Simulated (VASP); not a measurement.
# TiAl (P-6m2) in VASP: single point with PBEsol

Aim: the single point of TiAl with PBEsol.

All numbers are computed with VASP 6.6.1; they aren't measurements. Logs are shortened: lines on timing, memory, paths and dates and some standing lists are left out, and cuts for length are marked.

## Step 1: The cell of the first run

The structure is hexagonal, space group P-6m2 (No. 187). Conventional cell: a = 2.848 Å, b = 2.848 Å, c = 4.620 Å, α = 90.00°, β = 90.00°, γ = 120.00°. Within 3.7 Å of Ti (site symmetry -6m2) lie 6 Al at 2.84 Å and 6 Ti at 2.85 Å. Al (site symmetry -6m2) has 6 Ti at 2.84 Å and 6 Al at 2.85 Å within 3.7 Å.

## Step 2: Single point, PBEsol

Contents of INCAR:

```
ALGO = Fast
EDIFF = 1E-6
ENCUT = 520
GGA = PS
ISIF = 2
ISMEAR = 0
KPAR = 4
LASPH = T
LCHARG = F
LREAL = F
LWAVE = F
NBANDS = 40
NELM = 80
PREC = Accurate
SIGMA = 0.15
```

Contents of KPOINTS:

```
k-points
0
Gamma
  14 14 14
```

Contents of POSCAR:

```
TiAl
1.0
    1.4239106423     -2.4662855780      4.6199447394
    1.4239106423     -2.4662855780     -4.6199447394
    2.8478212848      4.9325711560      0.0000000000
Ti Al
4 4
Direct
    0.5000000000      0.5000000000      0.5000000000
    0.0000000000      0.0000000000      0.5000000000
    0.5000000000      0.5000000000      0.0000000000
    0.0000000000      0.0000000000      0.0000000000
    0.5833333333      0.0833333333      0.1666666667
    0.0833333333      0.5833333333      0.1666666667
    0.5833333333      0.0833333333      0.6666666667
    0.0833333333      0.5833333333      0.6666666667
```

Potentials or basis: VASP PAW PBE potentials, release 64 (Ti_sv, Al).

On the command line:

```console
$ cat potpaw_PBE.64/Ti_sv/POTCAR potpaw_PBE.64/Al/POTCAR > POTCAR
$ mpirun -np 4 vasp_std > vasp.out
```

OUTCAR:

```text
EDIFF = 1E-6
   ENCUT = 520
   GGA = PS
   ISIF = 2
   ISMEAR = 0
   LASPH = T
   LREAL = F
   NELM = 80
   PREC = Accurate

 ion  position               nearest neighbor table
   1  0.500  0.500  0.500-   8 2.84   7 2.84   5 2.84   6 2.84   7 2.84   8 2.84   2 2.85   2 2.85
                             4 2.85   4 2.85   3 2.85   3 2.85
   2  0.000  0.000  0.500-   7 2.84   8 2.84   5 2.84   6 2.84   7 2.84   8 2.84   1 2.85   1 2.85
                             3 2.85   3 2.85   4 2.85   4 2.85
   3  0.500  0.500  0.000-   6 2.84   5 2.84   7 2.84   8 2.84   5 2.84   6 2.84   4 2.85   4 2.85
                             2 2.85   2 2.85   1 2.85   1 2.85
   4  0.000  0.000  0.000-   5 2.84   6 2.84   7 2.84   8 2.84   5 2.84   6 2.84   3 2.85   3 2.85
                             1 2.85   1 2.85   2 2.85   2 2.85
   5  0.583  0.083  0.167-   3 2.84   4 2.84   1 2.84   2 2.84   3 2.84   4 2.84   6 2.85   6 2.85
                             8 2.85   8 2.85   7 2.85   7 2.85
   6  0.083  0.583  0.167-   4 2.84   3 2.84   1 2.84   2 2.84   3 2.84   4 2.84   5 2.85   5 2.85
                             7 2.85   7 2.85   8 2.85   8 2.85
   7  0.583  0.083  0.667-   1 2.84   2 2.84   3 2.84   4 2.84   1 2.84   2 2.84   8 2.85   8 2.85
                             6 2.85   6 2.85   5 2.85   5 2.85
   8  0.083  0.583  0.667-   2 2.84   1 2.84   3 2.84   4 2.84   1 2.84   2 2.84   7 2.85   7 2.85
                             5 2.85   5 2.85   6 2.85   6 2.85

  LATTYP: Found a face centered orthorhombic cell.
 ALAT       =     5.6956425694
 B/A-ratio  =     1.6222734075
 C/A-ratio  =     1.7320508076

  Lattice vectors:

 A1 = (   4.2717319271,   2.4662855780,  -4.6199447394)
 A2 = (   5.6956425694,   0.0000000000,   0.0000000000)
 A3 = (   1.4239106423,  -2.4662855780,  -4.6199447394)

Analysis of symmetry for initial positions (statically):
=====================================================================
 Subroutine PRICEL returns following result:

  LATTYP: Found a hexagonal cell.
 ALAT       =     2.8478212847
 C/A-ratio  =     1.6222734075

  Lattice vectors:

 A1 = (  -1.4239106424,  -2.4662855780,   0.0000000000)
 A2 = (  -1.4239106423,   2.4662855780,   0.0000000000)
 A3 = (  -0.0000000000,   0.0000000000,  -4.6199447394)

   4 primitive cells build up your supercell.

 Routine SETGRP: Setting up the symmetry group for a
 face centered orthorhombic supercell.

 Subroutine GETGRP returns: Found  4 space group operations
 (whereof  4 operations were pure point group operations)
 out of a pool of  8 trial point group operations.

[... 132 lines left out ...]
   ISYM   =      2    0-nonsym 1-usesym 2-fastsym
   POTIM  = 0.5000    time-step for ionic-motion
   TEBEG  =    0.0;   TEEND  =   0.0 temperature during run
   PSTRESS=    0.0 pullay stress
   NELECT =      60.0000    total number of electrons
   NUPDOWN=      -1.0000    fix difference up-down
   EMIN   =  10.00;   EMAX   =-10.00  energy-range for DOS
   EFERMI =   0.00;   METHOD = LEGACY
   ISMEAR =     0;   SIGMA  =   0.15  broadening in eV -4-tet -1-fermi 0-gaus
   EFERMI_NEDOS =   21; number of points for ismear=-14 and -15
   IALGO  =     68    algorithm
   IMIX   =      4    mixing-type and parameters
     AMIX     =   0.40;   BMIX     =  1.00
     AMIX_MAG =   1.60;   BMIX_MAG =  1.00
  volume/ion in A,a.u.               =      16.22       109.49
  Fermi-wavevector in a.u.,A,eV,Ry     =   1.265827  2.392066 21.800854  1.602318
  Thomas-Fermi vector in A             =   2.399060
   LORBIT       =      0    0 simple, 1 ext, 2 COOP (PROOUT), +10 PAW based schemes
   GGA     = PS    functional components
   LHFCALC =     F    Hartree Fock is set to
   AEXX    =    0.0000 exact exchange contribution
   IVDW    =     0    specifies the selected vdW correction
   LEPSILON=     F    determine dielectric tensor
   LRPA    =     F    only Hartree local field effects (RPA)
 non-spin polarized calculation
 RMM-DIIS sequential band-by-band and
 Gauss-broadening in eV      SIGMA  =   0.15
  energy-cutoff  :      520.00
  volume of cell :      129.79
 maximum number of plane-waves:      3542
   NGX = 21   NGY = 21   NGZ = 21

 number of electron      60.0000003 magnetization

 Free energy of the ion-electron system (eV)
  ---------------------------------------------------
  ext. energy  EPLUGINS =         0.00000000
  ---------------------------------------------------
  free energy    TOTEN  =       -51.78586171 eV

  energy without entropy =      -51.66875108  energy(sigma->0) =      -51.72730639

 E-fermi :   8.0376     XC(G=0): -11.1447

 val. band max:        8.0363381448   @ k =   0.3571   0.2857   0.0000
 cond. band min:       8.0376407624   @ k =  -0.0714  -0.4286   0.0714
 fundamental gap:      0.0013026176
 Fermi energy:         8.0375582014

 k-point     1 :       0.0000    0.0000    0.0000
  band No.  band energies     occupation
      1     -48.1974      2.00000
      2     -48.0922      2.00000
      3     -48.0921      2.00000
      4     -48.0921      2.00000
      5     -24.8000      2.00000
      6     -24.7994      2.00000
[... 1021 lines left out ...]
     39      10.4331      0.00000
     40      10.5927      0.00000

 [... further k-points ...]

------------------------ aborting loop because EDIFF is reached ----------------------------------------

  FORCE on cell =-STRESS in cart. coord.  units (eV):
  Direction    XX          YY          ZZ          XY          YZ          ZX
  --------------------------------------------------------------------------------------
  -------------------------------------------------------------------------------------
  Total        0.0385421      0.0383048     -0.0482199      0.0002055      0.0000000      0.0000000
  in kB        0.4757651      0.4728359     -0.5952289      0.0025368      0.0000000      0.0000000
  external PRESSURE =       0.1177907 kB  Pullay stress =       0.0000000 kB

 VOLUME and BASIS-vectors are now :
 -----------------------------------------------------------------------------
  energy-cutoff  :      520.00
  volume of cell :      129.79
      direct lattice vectors                 reciprocal lattice vectors
     1.423910642 -2.466285578  4.619944739     0.175572815 -0.101367012  0.108226403
     1.423910642 -2.466285578 -4.619944739     0.175572815 -0.101367012 -0.108226403
     2.847821285  4.932571156  0.000000000     0.175572815  0.101367012  0.000000000

 POSITION                                       TOTAL-FORCE (eV/Angst)
 -----------------------------------------------------------------------------------
      2.84782      0.00000      0.00000        -0.000012     -0.000007      0.000000
      1.42391      2.46629      0.00000        -0.000012     -0.000007      0.000000
      1.42391     -2.46629      0.00000        -0.000012     -0.000007      0.000000
      0.00000      0.00000      0.00000        -0.000012     -0.000007      0.000000
      1.42391     -0.82210      2.30997         0.000012      0.000007      0.000000
      1.42391     -0.82210     -2.30997         0.000012      0.000007      0.000000
      2.84782      1.64419      2.30997         0.000012      0.000007     -0.000000
      2.84782      1.64419     -2.30997         0.000012      0.000007     -0.000000
 -----------------------------------------------------------------------------------
    total drift:                               -0.000071     -0.000037      0.000000

  FREE ENERGIE OF THE ION-ELECTRON SYSTEM (eV)
  ---------------------------------------------------
  free  energy   TOTEN  =       -51.7858617108 eV

  energy  without entropy=      -51.6687510750  energy(sigma->0) =      -51.72730639
```

stdout:

```text
POSCAR found type information on POSCAR TiAl
 POSCAR found :  2 types and       8 ions
 scaLAPACK will be used
 -----------------------------------------------------------------------------
|                                                                             |
|                                                                             |
[... 86 lines left out ...]
WARNING in EDDRMM: call to ZHEGV failed, returncode =   8  4     35
WARNING in EDDRMM: call to ZHEGV failed, returncode =   8  4     18
WARNING in EDDRMM: call to ZHEGV failed, returncode =   8  4      6
WARNING in EDDRMM: call to ZHEGV failed, returncode =   6  3     19
WARNING in EDDRMM: call to ZHEGV failed, returncode =   6  3     20
WARNING in EDDRMM: call to ZHEGV failed, returncode =   8  4     11
WARNING in EDDRMM: call to ZHEGV failed, returncode =   8  4     20
WARNING in EDDRMM: call to ZHEGV failed, returncode =   6  3     12
```

Run time: 57 min. Hardware: 4 MPI ranks of Oxide Virtual Turin-like, shared host; peak memory 1.5 GiB.

Results:

```
Free energy            : -51.7859 eV
Pressure               : 0.0 GPa
Band gap on the k mesh : zero (bands 30 and 31 overlap by 1.03 eV)
```

Stress tensor (GPa, compression positive):
```
 0.05  0.00  0.00
 0.00  0.05  0.00
 0.00  0.00 -0.06
```

Levels at points of the mesh, in eV from the Fermi level:
```csv
k point,band 26,band 27,band 28,band 29,band 30,band 31,band 32,band 33,band 34,band 35
"(0.00, 0.00, 0.00)",-1.87,-1.79,-1.59,-1.02,0.57,0.57,0.98,0.98,1.31,1.31
"(0.50, 0.00, 0.00)",-0.79,-0.38,-0.38,-0.14,-0.14,0.40,0.40,0.47,0.47,1.96
"(0.50, 0.50, 0.00)",-1.59,-1.59,-1.02,-1.02,-0.42,0.57,0.98,1.32,1.32,1.93
"(0.00, 0.00, 0.50)",-1.07,-0.33,-0.33,-0.21,-0.21,0.10,0.10,0.31,0.31,1.17
"(0.50, 0.50, 0.50)",-0.95,-0.35,-0.35,0.02,0.02,0.75,0.75,0.93,0.93,0.98
```

Caveat: the PAW data sets were made with another functional, which shifts forces and pressure a little.
